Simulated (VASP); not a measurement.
# Mg7VO8 (Fm-3m) in VASP: further runs, part 2 of 2

VASP 6.6.1.

## (4) Single point, PBEsol+U, collinear spin, ferromagnetic start

The input, INCAR:

```
  PREC = Accurate
  ENCUT = 520
  EDIFF = 1E-7
  ISMEAR = 0
  SIGMA = 0.05
  LREAL = Auto
  LASPH = True
  NELM = 150
  ALGO = Normal
  ISIF = 2
  LWAVE = False
  LCHARG = False
  ISPIN = 2
  MAGMOM = 0.87 0 0 0 0 0 0 0.01 0 0.03 0 0 0 0 0.03 0
  LORBIT = 11
  LMAXMIX = 4
  LDAU = True
  LDAUTYPE = 2
  LDAUL = 2 -1 -1
  LDAUU = 3 0 0
  LDAUJ = 0 0 0
  LDAUPRINT = 1
  GGA = PS
  NBANDS = 56
```

The input, KPOINTS:

```
Automatic mesh
0
Gamma
  4 4 4
```

The input, POSCAR:

```
Mg7VO8
1.0
    0.0000000000      4.2136000000      4.2136000000
    4.2136000000      0.0000000000      4.2136000000
    4.2136000000      4.2136000000      0.0000000000
V Mg O
1 7 8
Direct
    0.0000000000      1.0000000000      1.0000000000
    0.0000000000      0.0000000000      0.5000000000
    0.0000000000      0.5000000000      0.0000000000
    0.0000000000      0.5000000000      0.5000000000
    0.5000000000      0.0000000000      0.0000000000
    0.5000000000      0.0000000000      0.5000000000
    0.5000000000      0.5000000000      0.0000000000
    0.5000000000      0.5000000000      0.5000000000
    0.2500000000      0.2500000000      0.2500000000
    0.2535382166      0.2535382166      0.7464617834
    0.2535382166      0.7464617834      0.2535382166
    0.2535382166      0.7464617834      0.7464617834
    0.7464617834      0.2535382166      0.2535382166
    0.7464617834      0.2535382166      0.7464617834
    0.7464617834      0.7464617834      0.2535382166
    0.7500000000      0.7500000000      0.7500000000
```

Potentials or basis: VASP PAW PBE potentials, release 64 (V_sv, Mg, O).

Launch:

```console
cat potpaw_PBE.64/V_sv/POTCAR potpaw_PBE.64/Mg/POTCAR potpaw_PBE.64/O/POTCAR > POTCAR
mpirun -np 1 vasp_std > vasp.out
```

OUTCAR:

```text
PREC = Accurate
   ENCUT = 520
   EDIFF = 1E-7
   ISMEAR = 0
   LREAL = Auto
   LASPH = True
   NELM = 150
   ISIF = 2
   ISPIN = 2
   LORBIT = 11
   GGA = PS

 ion  position               nearest neighbor table
   1  0.000  0.000  0.000-  10 2.14  11 2.14  12 2.14  13 2.14  14 2.14  15 2.14   2 2.98   3 2.98
                             5 2.98   2 2.98   4 2.98   6 2.98   3 2.98   4 2.98   7 2.98   5 2.98
   2  0.000  0.000  0.500-   9 2.11  16 2.11  12 2.11  13 2.11  14 2.11  11 2.11   1 2.98   4 2.98
                             6 2.98   1 2.98   3 2.98   5 2.98   3 2.98   4 2.98   8 2.98   5 2.98
   3  0.000  0.500  0.000-   9 2.11  16 2.11  12 2.11  13 2.11  15 2.11  10 2.11   1 2.98   4 2.98
                             7 2.98   2 2.98   4 2.98   8 2.98   1 2.98   2 2.98   5 2.98   5 2.98
[... 1661 lines left out ...]
      2.10680      4.21360      2.10680        -0.000000     -0.000000      0.000000
[... 8 lines left out ...]
      4.21360      4.21360      6.29058         0.000000     -0.000000     -0.077305
      6.32040      6.32040      6.32040         0.000000     -0.000000     -0.000000
 -----------------------------------------------------------------------------------
    total drift:                               -0.000000     -0.000000     -0.000000

  FREE ENERGIE OF THE ION-ELECTRON SYSTEM (eV)
  ---------------------------------------------------
  free  energy   TOTEN  =      -104.0894612541 eV

  energy  without entropy=     -104.0894612541  energy(sigma->0) =     -104.08946125

 total charge

# of ion       s       p       d       tot
------------------------------------------
    1        2.184   6.172   3.186  11.542
    2        0.149   0.180   0.080   0.410
    3        0.149   0.180   0.080   0.410
    4        0.149   0.180   0.080   0.410
    5        0.149   0.180   0.080   0.410
    6        0.149   0.180   0.080   0.410
[... 8 lines left out ...]
   15        1.537   3.541   0.000   5.078
   16        1.537   3.540   0.000   5.077
--------------------------------------------------
tot         15.528  35.765   3.755  55.049

 magnetization (x)

# of ion       s       p       d       tot
------------------------------------------
    1        0.018   0.018   2.598   2.634
    2        0.000  -0.001   0.001   0.001
    3        0.000  -0.001   0.001   0.001
    4        0.000  -0.001   0.001   0.001
    5        0.000  -0.001   0.001   0.001
    6        0.000  -0.001   0.001   0.001
[... 8 lines left out ...]
   15       -0.001   0.008   0.000   0.008
   16       -0.000   0.000   0.000   0.000
--------------------------------------------------
tot          0.015   0.065   2.605   2.684
```

OSZICAR:

```text
N       E                     dE             d eps       ncg     rms          rms(c)
DAV:   1     0.545795449820E+03    0.54580E+03   -0.36717E+04  2920   0.128E+03
DAV:   2    -0.741959933360E+02   -0.61999E+03   -0.60088E+03  3336   0.330E+02
DAV:   3    -0.114192639399E+03   -0.39997E+02   -0.39377E+02  3592   0.887E+01
DAV:   4    -0.114729596764E+03   -0.53696E+00   -0.52889E+00  3560   0.109E+01
DAV:   5    -0.114736845857E+03   -0.72491E-02   -0.72324E-02  3368   0.115E+00    0.270E+01
DAV:   6    -0.107103601820E+03    0.76332E+01   -0.10311E+02  3560   0.436E+01    0.191E+01
DAV:   7    -0.103881730651E+03    0.32219E+01   -0.17922E+01  3304   0.354E+01    0.968E+00
DAV:   8    -0.104075250002E+03   -0.19352E+00   -0.16335E+00  3472   0.543E+00    0.608E+00
DAV:   9    -0.104083296146E+03   -0.80461E-02   -0.17700E-01  3592   0.210E+00    0.288E+00
DAV:  10    -0.104087993748E+03   -0.46976E-02   -0.31867E-02  3512   0.109E+00    0.483E-01
DAV:  11    -0.104089213597E+03   -0.12198E-02   -0.89942E-03  3456   0.456E-01    0.219E-01
DAV:  12    -0.104089341494E+03   -0.12790E-03   -0.71825E-04  3744   0.206E-01    0.123E-01
DAV:  13    -0.104089455381E+03   -0.11389E-03   -0.32668E-04  3648   0.109E-01    0.619E-02
DAV:  14    -0.104089460689E+03   -0.53078E-05   -0.54052E-05  3616   0.473E-02    0.215E-02
DAV:  15    -0.104089461911E+03   -0.12220E-05   -0.16591E-05  3504   0.205E-02    0.772E-03
DAV:  16    -0.104089461169E+03    0.74200E-06   -0.33597E-06  3832   0.120E-02    0.279E-03
DAV:  17    -0.104089461254E+03   -0.84943E-07   -0.80895E-07  3376   0.468E-03
   1 F= -.10408946E+03 E0= -.10408946E+03  d E =-.557044E-27  mag=     3.0000
```

stdout:

```text
POSCAR found type information on POSCAR V MgO
 POSCAR found :  3 types and      16 ions
 scaLAPACK will be used
 -----------------------------------------------------------------------------
|                                                                             |
|                                                                             |
|     You enforced a specific xc type in the INCAR file but a different       |
|     I HOPE YOU KNOW WHAT YOU ARE DOING!                                     |
|                                                                             |
 -----------------------------------------------------------------------------

 LDA part: xc-table for (Slater+PW92), standard interpolation
 POSCAR, INCAR and KPOINTS ok, starting setup
 FFT: planning ... GRIDC
 FFT: planning ... GRID_SOFT
 FFT: planning ... GRID
 WAVECAR not read
 entering main loop
```

It took 17 min on 1 thread of Intel Xeon 8259CL, shared host; peak memory 0.48 GiB.

Results:

```yaml
Free_energy: -104.0895 eV
Pressure: 1.9 GPa
Largest_force: 0.077 eV/Å
Band_gap_on_the_k_mesh: 1.73 eV (least direct gap 2.20 eV)
Net_moment: 3.00 μB per cell
Site_moments: V +2.63; Mg +0.00, -0.00 (each value once); O +0.00, +0.01 (each value once) μB
Valence_electrons_inside_the_program's_atomic_spheres: V 11.54; Mg 0.41, 0.43 (each value once); O 5.08
```

Forces in eV/Å, atoms in the order of the input:
```
V    0.000  0.000  0.000
Mg   0.000  0.000  0.000
Mg   0.000  0.000  0.000
Mg   0.000  0.000  0.000
Mg   0.000  0.000  0.000
Mg   0.000  0.000  0.000
Mg   0.000  0.000  0.000
Mg   0.000  0.000  0.000
O    0.000  0.000  0.000
O    0.000  0.000  0.077
O    0.000  0.077  0.000
O   -0.077  0.000  0.000
O    0.077  0.000  0.000
O    0.000 -0.077  0.000
O    0.000  0.000 -0.077
O    0.000  0.000  0.000
```

Eigenvalues of the final occupation matrices:
```tsv
site	spin	trace	eigenvalues
site 1 d	1	2.91	0.14 0.14 0.88 0.88 0.88
site 1 d	2	0.30	0.03 0.03 0.03 0.11 0.11
```

Caveat: the PAW data sets were made with another functional, which shifts forces and pressure a little.

## (5) Single point, PBEsol+U, collinear spin, ferromagnetic start

The input, INCAR:

```
ALGO = Normal
EDIFF = 1E-6
ENCUT = 520
GGA = PS
ISIF = 2
ISMEAR = 0
ISPIN = 2
LASPH = T
LCHARG = T
LDAU = T
LDAUJ = 0 0 0
LDAUL = 2 -1 -1
LDAUPRINT = 1
LDAUTYPE = 2
LDAUU = 3 0 0
LELF = T
LMAXMIX = 4
LORBIT = 11
LREAL = Auto
LVHAR = T
LWAVE = F
MAGMOM = 2.43 0 0 0 0 0 0 0.01 0 0.03 0.02 0.03 0.03 0.02 0.03 0
NBANDS = 56
NELM = 150
PREC = Accurate
SIGMA = 0.05
```

The input, KPOINTS:

```
k-points
0
Gamma
  4 4 4
```

POSCAR is that of step 4.

Launch:

```console
cat potpaw_PBE.64/V_sv/POTCAR potpaw_PBE.64/Mg/POTCAR potpaw_PBE.64/O/POTCAR > POTCAR
mpirun -np 1 vasp_std > vasp.out
```

It took 17 min on 1 thread of Intel Xeon 8259CL, shared host; peak memory 0.48 GiB.

It converged, with:

```yaml
Free_energy: -104.0895 eV
Pressure: 1.9 GPa
Largest_force: 0.077 eV/Å
Band_gap_on_the_k_mesh: 1.73 eV (least direct gap 2.20 eV)
Net_moment: 3.00 μB per cell
Site_moments: V +2.63; Mg +0.00, -0.00 (each value once); O +0.00, +0.01 (each value once) μB
Valence_electrons_inside_the_program's_atomic_spheres: V 11.54; Mg 0.41, 0.43 (each value once); O 5.08
```

Forces in eV/Å, atoms in the order of the input:
```
V    0.000  0.000  0.000
Mg   0.000  0.000  0.000
Mg   0.000  0.000  0.000
Mg   0.000  0.000  0.000
Mg   0.000  0.000  0.000
Mg   0.000  0.000  0.000
Mg   0.000  0.000  0.000
Mg   0.000  0.000  0.000
O    0.000  0.000  0.000
O    0.000  0.000  0.077
O    0.000  0.077  0.000
O   -0.077  0.000  0.000
O    0.077  0.000  0.000
O    0.000 -0.077  0.000
O    0.000  0.000 -0.077
O    0.000  0.000  0.000
```

Levels at points of the mesh, in eV from the valence-band top:
Spin up:
| k point | band 36 | band 37 | band 38 | band 39 | band 40 | band 41 | band 42 | band 43 |
| --- | --- | --- | --- | --- | --- | --- | --- | --- |
| (0.00, 0.00, 0.00) | -2.99 | -0.47 | -0.47 | -0.47 | 1.73 | 4.19 | 4.19 | 4.74 |
| (0.50, 0.00, 0.00) | -3.35 | -0.28 | -0.20 | -0.20 | 3.98 | 3.98 | 4.09 | 4.12 |
| (0.50, 0.50, 0.00) | -3.60 | -0.44 | 0.00 | 0.00 | 3.32 | 4.22 | 5.00 | 5.42 |
| (0.50, 0.00, 0.50) | -3.60 | -0.44 | 0.00 | 0.00 | 3.32 | 4.22 | 5.00 | 5.42 |
Spin down:
```tsv
k point	band 34	band 35	band 36	band 37	band 38	band 39
(0.00, 0.00, 0.00)	-2.97	-2.97	-2.97	1.88	3.63	3.63
(0.50, 0.00, 0.00)	-3.42	-3.33	-3.33	3.87	4.12	4.12
(0.50, 0.50, 0.00)	-3.62	-3.56	-3.56	3.95	4.39	4.45
(0.50, 0.00, 0.50)	-3.62	-3.56	-3.56	3.95	4.39	4.45
```

Eigenvalues of the final occupation matrices:
| site | spin | trace | eigenvalues |
| --- | --- | --- | --- |
| site 1 d | 1 | 2.91 | 0.14 0.14 0.88 0.88 0.88 |
| site 1 d | 2 | 0.30 | 0.03 0.03 0.03 0.11 0.11 |

Caveat: the PAW data sets were made with another functional, which shifts forces and pressure a little. The state reached can hang on the start; a lower one may exist.
